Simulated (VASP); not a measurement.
# TiO2 (P4_2/mnm) in VASP: single point with PBE

Aim: the single point of TiO2 with PBE.

Everything below comes from runs of VASP 6.6.1. Logs are shortened: lines on timing, memory, paths and dates and some standing lists are left out, and cuts for length are marked.

**1. The cell of the first run**

The structure is tetragonal, space group P4_2/mnm (No. 136). The conventional cell has a = 4.592 Å, b = 4.592 Å, c = 2.957 Å, α = 90.00°, β = 90.00°, γ = 90.00°. Within 2.6 Å of Ti (site symmetry mmm) lie 6 O at 1.95 to 1.98 Å. Within 2.6 Å of O (site symmetry m2m) lie 3 Ti at 1.95 to 1.98 Å and 1 O at 2.53 Å.

**2. Single point, PBE**

File INCAR:

```
  ALGO = Normal
  EDIFF = 1E-6
  ENCUT = 600
  GGA = PE
  GGA_COMPAT = F
  ISIF = 2
  ISMEAR = 0
  LASPH = T
  LCHARG = F
  LREAL = F
  LWAVE = F
  NBANDS = 33
  NELM = 120
  PREC = Accurate
  SIGMA = 0.01
```

File KPOINTS:

```
k-points
0
Gamma
  3 3 5
```

File POSCAR:

```
TiO2
1.0
    4.5922000000      0.0000000000      0.0000000000
    0.0000000000      4.5922000000      0.0000000000
    0.0000000000      0.0000000000      2.9574000000
Ti O
2 4
Direct
    0.0000000000      0.0000000000      0.0000000000
    0.5000000000      0.5000000000      0.5000000000
    0.3049600000      0.3049600000      0.0000000000
    0.1950400000      0.8049600000      0.5000000000
    0.6950400000      0.6950400000      0.0000000000
    0.8049600000      0.1950400000      0.5000000000
```

Potentials or basis: VASP PAW PBE potentials, release 64 (Ti_sv, O).

On the command line:

```bash
> cat potpaw_PBE.64/Ti_sv/POTCAR potpaw_PBE.64/O/POTCAR > POTCAR
> mpirun -np 1 vasp_std > vasp.out
```

OUTCAR:

```text
EDIFF = 1E-6
   ENCUT = 600
   GGA = PE
   ISIF = 2
   ISMEAR = 0
   LASPH = T
   LREAL = F
   NELM = 120
   PREC = Accurate

 ion  position               nearest neighbor table
   1  0.000  0.000  0.000-   4 1.95   6 1.95   4 1.95   6 1.95   5 1.98   3 1.98
   2  0.500  0.500  0.500-   3 1.95   5 1.95   3 1.95   5 1.95   4 1.98   6 1.98
   3  0.305  0.305  0.000-   2 1.95   2 1.95   1 1.98
   4  0.195  0.805  0.500-   1 1.95   1 1.95   2 1.98
   5  0.695  0.695  0.000-   2 1.95   2 1.95   1 1.98
   6  0.805  0.195  0.500-   1 1.95   1 1.95   2 1.98

  LATTYP: Found a simple tetragonal cell.
 ALAT       =     4.5922000000
 C/A-ratio  =     0.6440050520

  Lattice vectors:

 A1 = (   4.5922000000,   0.0000000000,   0.0000000000)
 A2 = (   0.0000000000,   4.5922000000,   0.0000000000)
 A3 = (   0.0000000000,   0.0000000000,   2.9574000000)

Analysis of symmetry for initial positions (statically):
=====================================================================
 Subroutine PRICEL returns:
 Original cell was already a primitive cell.

 Routine SETGRP: Setting up the symmetry group for a
 simple tetragonal supercell.

 Subroutine GETGRP returns: Found 16 space group operations
 (whereof  8 operations were pure point group operations)
 out of a pool of 16 trial point group operations.

The static configuration has the point symmetry D_2h.
 The point group associated with its full space group is D_4h.

Analysis of symmetry for dynamics (positions and initial velocities):
=====================================================================
 Subroutine PRICEL returns:
 Original cell was already a primitive cell.

 Routine SETGRP: Setting up the symmetry group for a
 simple tetragonal supercell.

 Subroutine GETGRP returns: Found 16 space group operations
 (whereof  8 operations were pure point group operations)
 out of a pool of 16 trial point group operations.

The dynamic configuration has the point symmetry D_2h.
 The point group associated with its full space group is D_4h.

 Subroutine INISYM returns: Found 16 space group operations
 (whereof  8 operations are pure point group operations),
 and found     1 'primitive' translations

----------------------------------------------------------------------------------------

                                     Primitive cell

  volume of cell :      62.3665

  direct lattice vectors                    reciprocal lattice vectors
     4.592200000  0.000000000  0.000000000     0.217760550  0.000000000  0.000000000
     0.000000000  4.592200000  0.000000000     0.000000000  0.217760550  0.000000000
     0.000000000  0.000000000  2.957400000     0.000000000  0.000000000  0.338134848

  length of vectors
     4.592200000  4.592200000  2.957400000     0.217760550  0.217760550  0.338134848

  position of ions in fractional coordinates (direct lattice)
     0.000000000  0.000000000  0.000000000
     0.500000000  0.500000000  0.500000000
     0.304960000  0.304960000  0.000000000
     0.195040000  0.804960000  0.500000000
     0.695040000  0.695040000  0.000000000
     0.804960000  0.195040000  0.500000000

  ion indices of the primitive-cell ions
   primitive index   ion index
                 1           1
                 2           2
                 3           3
                 4           4
                 5           5
                 6           6

----------------------------------------------------------------------------------------

 KPOINTS: k-points

Automatic generation of k-mesh.
 Grid dimensions read from file:
 generate k-points for:    3    3    5

 Generating k-lattice:

  Cartesian coordinates                     Fractional coordinates (reciprocal lattice)
     0.072586850  0.000000000  0.000000000     0.333333333  0.000000000  0.000000000
     0.000000000  0.072586850  0.000000000     0.000000000  0.333333333  0.000000000
     0.000000000  0.000000000  0.067626970     0.000000000  0.000000000  0.200000000

  Length of vectors
     0.072586850  0.072586850  0.067626970

  Shift w.r.t. Gamma in fractional coordinates (k-lattice)
     0.000000000  0.000000000  0.000000000

 Subroutine IBZKPT returns following result:
 ===========================================

 Found      9 irreducible k-points:

 Following reciprocal coordinates:
            Coordinates               Weight
  0.000000  0.000000  0.000000      1.000000
  0.333333  0.000000  0.000000      4.000000
  0.333333  0.333333  0.000000      4.000000
  0.000000  0.000000  0.200000      2.000000
  0.333333  0.000000  0.200000      8.000000
  0.333333  0.333333  0.200000      8.000000
  0.000000  0.000000  0.400000      2.000000
  0.333333  0.000000  0.400000      8.000000
  0.333333  0.333333  0.400000      8.000000
   k-points           NKPTS =      9   k-points in BZ     NKDIM =      9   number of bands    NBANDS=     33
   number of dos      NEDOS =    301   number of ions     NIONS =      6
   total plane-waves  NPLWV =  38400
   dimension x,y,z NGX =    40 NGY =   40 NGZ =   24
   dimension x,y,z NGXF=    80 NGYF=   80 NGZF=   48
   ions per type =               2   4
   NGX,Y,Z   is equivalent  to a cutoff of  14.48, 14.48, 13.49 a.u.
   NGXF,Y,Z  is equivalent  to a cutoff of  28.96, 28.96, 26.98 a.u.
 SYSTEM =  unknown system
   PREC   = accura    normal or accurate (medium, high low for compatibility)
   ISTART =      0    job   : 0-new  1-cont  2-samecut
   ICHARG =      2    charge: 1-file 2-atom 10-const
   ISPIN  =      1    spin polarized calculation?
   LNONCOLLINEAR =      F non collinear calculations
   LSORBIT =      F    spin-orbit coupling
   LASPH  =      T    aspherical Exc in radial PAW
   ENCUT  =  600.0 eV  44.10 Ry    6.64 a.u.   9.17  9.17  5.91*2*pi/ulx,y,z
   NELM   =    120;   NELMIN=  2; NELMDL= -5     # of ELM steps
   EDIFF  = 0.1E-05   stopping-criterion for ELM
   LREAL  =      F    real-space projection
   EDIFFG = 0.1E-04   stopping-criterion for IOM
   NSW    =      0    number of steps for IOM
   IBRION =     -1    ionic relax: 0-MD 1-quasi-New 2-CG
   NFREE  =      0    steps in history (QN), initial steepest desc. (CG)
   ISIF   =      2    stress and relaxation
   ISYM   =      2    0-nonsym 1-usesym 2-fastsym
   POTIM  = 0.5000    time-step for ionic-motion
   TEBEG  =    0.0;   TEEND  =   0.0 temperature during run
   PSTRESS=    0.0 pullay stress
   NELECT =      48.0000    total number of electrons
   NUPDOWN=      -1.0000    fix difference up-down
   EMIN   =  10.00;   EMAX   =-10.00  energy-range for DOS
   EFERMI =   0.00;   METHOD = LEGACY
   ISMEAR =     0;   SIGMA  =   0.01  broadening in eV -4-tet -1-fermi 0-gaus
   EFERMI_NEDOS =   21; number of points for ismear=-14 and -15
   IALGO  =     38    algorithm
   IMIX   =      4    mixing-type and parameters
     AMIX     =   0.40;   BMIX     =  1.00
     AMIX_MAG =   1.60;   BMIX_MAG =  1.00
  volume/ion in A,a.u.               =      10.39        70.15
  Fermi-wavevector in a.u.,A,eV,Ry     =   1.500277  2.835112 30.624403  2.250830
  Thomas-Fermi vector in A             =   2.611798
   LORBIT       =      0    0 simple, 1 ext, 2 COOP (PROOUT), +10 PAW based schemes
   GGA     = PE    functional components
   LHFCALC =     F    Hartree Fock is set to
   AEXX    =    0.0000 exact exchange contribution
   IVDW    =     0    specifies the selected vdW correction
   LEPSILON=     F    determine dielectric tensor
   LRPA    =     F    only Hartree local field effects (RPA)
 non-spin polarized calculation
 Gauss-broadening in eV      SIGMA  =   0.01
  energy-cutoff  :      600.00
  volume of cell :       62.37
 maximum number of plane-waves:      2091
 NGX is ok and might be reduce to    40

 number of electron      47.9999989 magnetization

 Free energy of the ion-electron system (eV)
  ---------------------------------------------------
  ext. energy  EPLUGINS =         0.00000000
  ---------------------------------------------------
  free energy    TOTEN  =       -53.64664338 eV

  energy without entropy =      -53.64664338  energy(sigma->0) =      -53.64664338

 E-fermi :   4.9769     XC(G=0): -11.4175

 val. band max:        4.8592425549   @ k =   0.0000   0.0000   0.0000
 cond. band min:       6.7276536328   @ k =   0.0000   0.0000   0.0000
 fundamental gap:      1.8684110779
 Fermi energy:         4.9769498083

 k-point     1 :       0.0000    0.0000    0.0000
  band No.  band energies     occupation
      1     -52.0583      2.00000
      2     -52.0411      2.00000
      3     -28.3682      2.00000
      4     -28.3682      2.00000
      5     -28.2013      2.00000
      6     -28.2013      2.00000
[... 25 lines left out ...]
     32      11.4846      0.00000
     33      11.4854      0.00000

 k-point     2 :       0.3333    0.0000    0.0000
  band No.  band energies     occupation
      1     -52.0540      2.00000
      2     -52.0454      2.00000
      3     -28.3363      2.00000
      4     -28.3341      2.00000
      5     -28.2386      2.00000
      6     -28.2364      2.00000
[... 25 lines left out ...]
     32      11.2051      0.00000
     33      11.2432      0.00000

 k-point     3 :       0.3333    0.3333    0.0000
  band No.  band energies     occupation
      1     -52.0518      2.00000
      2     -52.0475      2.00000
      3     -28.3775      2.00000
      4     -28.3427      2.00000
      5     -28.2318      2.00000
      6     -28.1956      2.00000
[... 25 lines left out ...]
     32      11.1914      0.00000
     33      11.2203      0.00000

 k-point     4 :       0.0000    0.0000    0.2000
  band No.  band energies     occupation
      1     -52.0428      2.00000
      2     -52.0288      2.00000
      3     -28.3265      2.00000
      4     -28.3265      2.00000
      5     -28.3144      2.00000
      6     -28.2889      2.00000
[... 133 lines left out ...]
     32      10.6459      0.00000
     33      10.8585      0.00000

 k-point     8 :       0.3333    0.0000    0.4000
  band No.  band energies     occupation
      1     -52.0144      2.00000
      2     -52.0117      2.00000
      3     -28.5624      2.00000
      4     -28.5579      2.00000
      5     -28.2316      2.00000
      6     -28.2274      2.00000
[... 25 lines left out ...]
     32       9.9558      0.00000
     33      11.5321      0.00000

 k-point     9 :       0.3333    0.3333    0.4000
  band No.  band energies     occupation
      1     -52.0137      2.00000
      2     -52.0124      2.00000
      3     -28.5590      2.00000
      4     -28.5517      2.00000
      5     -28.2502      2.00000
      6     -28.2326      2.00000
[... 25 lines left out ...]
     32      10.8007      0.00000
     33      10.8434      0.00000

------------------------ aborting loop because EDIFF is reached ----------------------------------------

  FORCE on cell =-STRESS in cart. coord.  units (eV):
  Direction    XX          YY          ZZ          XY          YZ          ZX
  --------------------------------------------------------------------------------------
  -------------------------------------------------------------------------------------
  Total        2.3105983      2.3105983      2.1805631      0.0000000      0.0000000      0.0000000
  in kB       59.3585619     59.3585619     56.0179970      0.0000000      0.0000000      0.0000000
  external PRESSURE =      58.2450403 kB  Pullay stress =       0.0000000 kB

 VOLUME and BASIS-vectors are now :
 -----------------------------------------------------------------------------
  energy-cutoff  :      600.00
  volume of cell :       62.37
      direct lattice vectors                 reciprocal lattice vectors
     4.592200000  0.000000000  0.000000000     0.217760550  0.000000000  0.000000000
     0.000000000  4.592200000  0.000000000     0.000000000  0.217760550  0.000000000
     0.000000000  0.000000000  2.957400000     0.000000000  0.000000000  0.338134848

 POSITION                                       TOTAL-FORCE (eV/Angst)
 -----------------------------------------------------------------------------------
      0.00000      0.00000      0.00000         0.000000      0.000000     -0.000000
      2.29610      2.29610      1.47870         0.000000      0.000000     -0.000000
      1.40044      1.40044      0.00000        -0.089027     -0.089027      0.000000
      0.89566      3.69654      1.47870         0.089027     -0.089027     -0.000000
      3.19176      3.19176      0.00000         0.089027      0.089027     -0.000000
      3.69654      0.89566      1.47870        -0.089027      0.089027     -0.000000
 -----------------------------------------------------------------------------------
    total drift:                               -0.000000     -0.000000     -0.000000

  FREE ENERGIE OF THE ION-ELECTRON SYSTEM (eV)
  ---------------------------------------------------
  free  energy   TOTEN  =       -53.6466433839 eV

  energy  without entropy=      -53.6466433839  energy(sigma->0) =      -53.64664338
```

Wall time 24 s (1 thread of Intel Xeon 8481C, shared host); peak memory 0.19 GiB.

Results:

| Quantity | Value |
| --- | --- |
| Free energy | -53.6466 eV |
| Pressure | 5.8 GPa |
| Largest force | 0.126 eV/Å |
| Band gap on the k mesh | 1.87 eV |

Forces on the atoms (eV/Å):
```
Ti   0.000  0.000  0.000
Ti   0.000  0.000  0.000
O   -0.089 -0.089  0.000
O    0.089 -0.089  0.000
O    0.089  0.089  0.000
O   -0.089  0.089  0.000
```

Caveat: the k points lie up to 0.46 Å⁻¹ apart. A hybrid or GW would open this gap; PBE tends to underestimate it.
